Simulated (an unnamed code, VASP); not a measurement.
## TaCuN2: VASP beside the unnamed code

```
Ta Cu N
1.0
     1.56800    0.90529    5.75454
    -1.56800    0.90529    5.75454
     0.00000   -1.81057    5.75454
Ta Cu N
1 1 2
Direct
  0.50000 0.50000 0.50000
  0.00000 0.00000 0.00000
  0.11900 0.11900 0.11900
  0.88100 0.88100 0.88100
```

Change from the starting cell: zz strain of -1 %.

Alike in both runs: task single point; functional PBEsol; k mesh 12 × 12 × 12; occupations fermi-dirac, width 0.05 eV; no spin polarisation.

|  | VASP | unnamed code |
| --- | --- | --- |
| version | VASP 6.6.1 | unnamed code |
| potentials or method | VASP PAW PBE potentials, release 64 (Ta_pv, Cu, N), cutoff 520 eV | all-electron LAPW, scalar-relativistic |

VASP gave:

```
pressure (GPa)                                                : 20.8
traceless stress, the component that is largest in VASP (GPa) : -15.14
rms of the force components (eV/Å)                            : 2.709
```

Problem. Estimate the unnamed code's values.

Solution. Pressure (GPa): 19.3; traceless stress, the component that is largest in VASP (GPa): -14.85; rms of the force components (eV/Å): 2.662.

VASP's potentials were made for PBE, not for PBEsol. Atom by atom the forces differ by 0.048 eV/Å (rms over components). The unnamed code ran all-electron here, and VASP with PAW potentials.

Spin-orbit coupling is off throughout.

Run times:

- unnamed code: 5.0 min of wall time on 1 thread of an Arm Neoverse V1, started by `dft run input.yaml --threads 1 --pin off --max-ram 4096MiB --backend cpu --events-out ev --progress --plain --runs-dir out`.

Each run was timed once on a shared host, so it is rough. A run may also have computed things that aren't shown. The unnamed code was a development build.
